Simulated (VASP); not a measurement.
Set up this calculation in VASP 6.6.1, as the native input.

```yaml
Task: single point
Functional: PBE
Potentials_or_basis: VASP PAW PBE potentials, release 64 (K_sv, Br)
Cutoff: 520 eV
k_mesh: 6 × 6 × 6
Occupations: gaussian, width 0.05 eV
Spin: no spin polarisation
Dipole_correction: no
Further_INCAR_settings: ALGO = Normal; EDIFF = 1e-06; NBANDS = 15
```

The structure of KBr lies in POSCAR:

```
KBr
1.0
    0.0000000000      3.5394375000      3.2925000000
    3.5394375000      0.0000000000      3.2925000000
    3.5394375000      3.5394375000      0.0000000000
K Br
1 1
Direct
    0.0000000000      0.0000000000      0.0000000000
    0.5000000000      0.5000000000      0.5000000000
```

This cell differs from its parent crystal: strain +0.0750 x Voigt [1, 1, 0, 0, 0, 0].

One way to write it, as run:

INCAR

```
ALGO     = Normal         # electronic algorithm
EDIFF    = 1E-6           # SCF threshold, eV
ENCUT    = 520            # plane-wave cutoff, eV
GGA      = PE             # functional
ISIF     = 2              # what is computed and relaxed
ISMEAR   = 0              # smearing method
LASPH    = True           # aspherical terms in the spheres
LCHARG   = False          # write CHGCAR
LREAL    = False          # projectors in reciprocal space
LWAVE    = False          # write WAVECAR
NBANDS   = 15             # bands
NELM     = 80             # most SCF steps
PREC     = Accurate       # precision mode
SIGMA    = 0.05           # smearing width, eV
```

KPOINTS

```
k-points
0
Gamma
  6 6 6
```

Potentials or basis: VASP PAW PBE potentials, release 64 (K_sv, Br).

Launch:

```sh
$ cat potpaw_PBE.64/K_sv/POTCAR potpaw_PBE.64/Br/POTCAR > POTCAR
$ mpirun -np 1 vasp_std > vasp.out
```

It gave:

- Pressure: -0.8 GPa
- Band gap on the k mesh: 4.09 eV

Caveat: the cell differs from its parent crystal (strain +0.0750 x Voigt [1, 1, 0, 0, 0, 0]).

Wall time 15 s on 1 thread of Intel(R) Xeon(R) 6975P-C (Granite Rapids), on a shared host, peak memory 0.22 GiB.
